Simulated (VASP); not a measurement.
# Co (Fd-3m) in VASP: notebook, part 2 of 4

VASP 6.6.1. The steps go on from the part before.

## 3. Relaxation of cell and atoms, BLYP

This run uses another cell than the first one, of 14.95 Å³/atom, 0.853 times its volume.

Contents of INCAR:

```
SYSTEM = Co
AGGAC = 1.0 ; AGGAX = 1.0
ALDAC = 0.0 ; ALDAX = 1.0
ALGO = Normal ; EDIFF = 1E-6
EDIFFG = -0.01 ; ENCUT = 600
GGA = B5 ; IBRION = 2
ISIF = 3 ; ISMEAR = -1
LASPH = .True. ; LCHARG = .False.
LREAL = .False. ; LWAVE = .False.
NELM = 60 ; NSW = 80
PREC = Accurate ; SIGMA = 0.1
```

Contents of KPOINTS:

```
k-points
0
Gamma
  11 11 11
  0 0 0
```

Contents of POSCAR:

```
Co
1.0
    0.0000000000      2.4634331982      2.4634331982
    2.4634331982      0.0000000000      2.4634331982
    2.4634331982      2.4634331982      0.0000000000
Co
2
Direct
    0.1250000000      0.1250000000      0.1250000000
    0.8750000000      0.8750000000      0.8750000000
```

Potentials or basis: VASP PAW PBE potentials, release 64 (Co).

Launch:

```bash
$ cat potpaw_PBE.64/Co/POTCAR > POTCAR
$ mpirun -np 1 vasp_std > vasp.out
```

OUTCAR:

```text
SYSTEM = Co
   EDIFF = 1E-6
   EDIFFG = -0.01
   ENCUT = 600
   GGA = B5
   IBRION = 2
   ISIF = 3
   ISMEAR = -1
   LASPH = .True.
   LREAL = .False.
   NELM = 60
   NSW = 80
   PREC = Accurate

 ion  position               nearest neighbor table
   1  0.125  0.125  0.125-   2 2.13   2 2.13   2 2.13   2 2.13
   2  0.875  0.875  0.875-   1 2.13   1 2.13   1 2.13   1 2.13

  LATTYP: Found a face centered cubic cell.
 ALAT       =     4.9268663964

  Lattice vectors:

 A1 = (   0.0000000000,   2.4634331982,   2.4634331982)
 A2 = (   2.4634331982,   0.0000000000,   2.4634331982)
 A3 = (   2.4634331982,   2.4634331982,   0.0000000000)

Analysis of symmetry for initial positions (statically):
=====================================================================
 Subroutine PRICEL returns:
 Original cell was already a primitive cell.

 Routine SETGRP: Setting up the symmetry group for a
 face centered cubic supercell.

 Subroutine GETGRP returns: Found 48 space group operations
 (whereof 12 operations were pure point group operations)
 out of a pool of 48 trial point group operations.

The static configuration has the point symmetry D_3d.
 The point group associated with its full space group is O_h .

Analysis of symmetry for dynamics (positions and initial velocities):
=====================================================================
 Subroutine PRICEL returns:
 Original cell was already a primitive cell.

 Routine SETGRP: Setting up the symmetry group for a
 face centered cubic supercell.

 Subroutine GETGRP returns: Found 48 space group operations
 (whereof 12 operations were pure point group operations)
 out of a pool of 48 trial point group operations.

The dynamic configuration has the point symmetry D_3d.
 The point group associated with its full space group is O_h .

 Subroutine INISYM returns: Found 48 space group operations
 (whereof 12 operations are pure point group operations),
[... 128 lines left out ...]
 non-spin polarized calculation
  energy-cutoff  :      600.00
  volume of cell :       29.90
 maximum number of plane-waves:      1010
   NGX = 13   NGY = 13   NGZ = 13

--------------------------------------- Ionic step        1  -------------------------------------------

 number of electron      17.9999993 magnetization

 Free energy of the ion-electron system (eV)
  ---------------------------------------------------
  ext. energy  EPLUGINS =         0.00000000
  ---------------------------------------------------
  free energy    TOTEN  =       -10.16476583 eV

  energy without entropy =      -10.01990255  energy(sigma->0) =      -10.09233419

------------------------ aborting loop because EDIFF is reached ----------------------------------------

  FORCE on cell =-STRESS in cart. coord.  units (eV):
  Direction    XX          YY          ZZ          XY          YZ          ZX
  --------------------------------------------------------------------------------------
  -------------------------------------------------------------------------------------
  Total        0.9534574      0.9534574      0.9534574      0.0000000      0.0000000     -0.0000000
  in kB       51.0927797     51.0927797     51.0927797      0.0000000      0.0000000     -0.0000000
  external PRESSURE =      51.0927797 kB  Pullay stress =       0.0000000 kB
[... 59 lines left out ...]
--------------------------------------- Ionic step        3  -------------------------------------------

 number of electron      18.0000011 magnetization

 Free energy of the ion-electron system (eV)
  ---------------------------------------------------
  ext. energy  EPLUGINS =         0.00000000
  ---------------------------------------------------
  free energy    TOTEN  =       -10.18405207 eV

  energy without entropy =      -10.03018123  energy(sigma->0) =      -10.10711665

 E-fermi :   6.2737     XC(G=0): -10.4867

 val. band max:        6.2471841090   @ k =  -0.4545   0.3636   0.1818
 cond. band min:       6.2747941148   @ k =   0.4545   0.1818   0.0000
 fundamental gap:      0.0276100057
 Fermi energy:         6.2736676226

 k-point     1 :       0.0000    0.0000    0.0000
  band No.  band energies     occupation
      1      -0.2459      2.00000
      2       3.4345      2.00000
      3       3.4345      2.00000
      4       3.5886      2.00000
      5       3.5886      2.00000
      6       3.5886      2.00000
      7       5.2902      1.99989
      8       5.2902      1.99989
      9       5.2902      1.99989
     10       6.5305      0.14246
     11       6.5305      0.14246
     12      19.1893      0.00000
     13      19.1893      0.00000
[... 354 lines left out ...]
  band No.  band energies     occupation
      1       1.3175      2.00000
      2       3.1151      2.00000
      3       3.4645      2.00000
      4       3.5653      2.00000
      5       3.8215      2.00000
      6       4.1963      2.00000
      7       4.8383      2.00000
      8       5.0629      1.99999
      9       5.7579      1.98855
     10       6.2288      1.22047
     11       6.6567      0.04249
     12      12.5172      0.00000
     13      12.6937      0.00000

 [... further k-points ...]
[... 5 lines left out ...]
  --------------------------------------------------------------------------------------
  -------------------------------------------------------------------------------------
  Total        0.0039633      0.0039633      0.0039633      0.0000000      0.0000000      0.0000000
  in kB        0.2037580      0.2037580      0.2037580      0.0000000      0.0000000      0.0000000
  external PRESSURE =       0.2037580 kB  Pullay stress =       0.0000000 kB
[... 17 lines left out ...]
  FREE ENERGIE OF THE ION-ELECTRON SYSTEM (eV)
  ---------------------------------------------------
  free  energy   TOTEN  =       -10.1840520695 eV

  energy  without entropy=      -10.0301812322  energy(sigma->0) =      -10.10711665

 reached required accuracy - stopping structural energy minimisation
```

CONTCAR:

```text
Co
   1.00000000000000
     0.0000000000000000    2.4976978903407687    2.4976978903407687
     2.4976978903407687    0.0000000000000000    2.4976978903407687
     2.4976978903407687    2.4976978903407687   -0.0000000000000000
  Co
     2
Direct
     0.1250000000000000    0.1250000000000000    0.1250000000000000
     0.8750000000000000    0.8750000000000000    0.8750000000000000

  0.00000000E+00  0.00000000E+00  0.00000000E+00
  0.00000000E+00  0.00000000E+00  0.00000000E+00
```

Run time: 50 s. Hardware: 1 thread of Intel Xeon 6975P-C, shared host; peak memory 0.18 GiB.

Results:

```
Free energy                            : -10.1841 eV
Relaxed volume                         : 15.58 Å³/atom
Relaxed cell                           : a = 3.532 Å, b = 3.532 Å, c = 3.532 Å, α = 60.00°, β = 60.00°, γ = 60.00°
Space group after relaxing (to 0.05 Å) : Fd-3m (No. 227)
Energy gained by relaxing              : 9.6 meV/atom
Ionic steps                            : 3
Pressure after relaxing                : 0.0 GPa
Band gap on the k mesh                 : zero (band 9 reaches 6.67 eV, above the bottom of band 10 at 6.02 eV)
```

The path:
```
step  energy change (eV)  largest force (eV/Å)  pressure (GPa)  volume (Å³)
   1              0.0000                0.0000            5.11        29.90
   2             -0.0118                0.0000           -2.77        32.01
   3             -0.0193                0.0000            0.02        31.16
```

Final structure:
```
Co
1.0
     0.00000    2.49770    2.49770
     2.49770    0.00000    2.49770
     2.49770    2.49770    0.00000
Co
2
Cartesian
  0.6244 0.6244 0.6244
  4.3710 4.3710 4.3710
```

Caveat: the PAW data sets were made with another functional, which shifts forces and pressure a little; the run has no spin polarisation. Spin polarisation is off, so any magnetic state and its effect on volume and gap are missing.

[end of part 2 of 4]
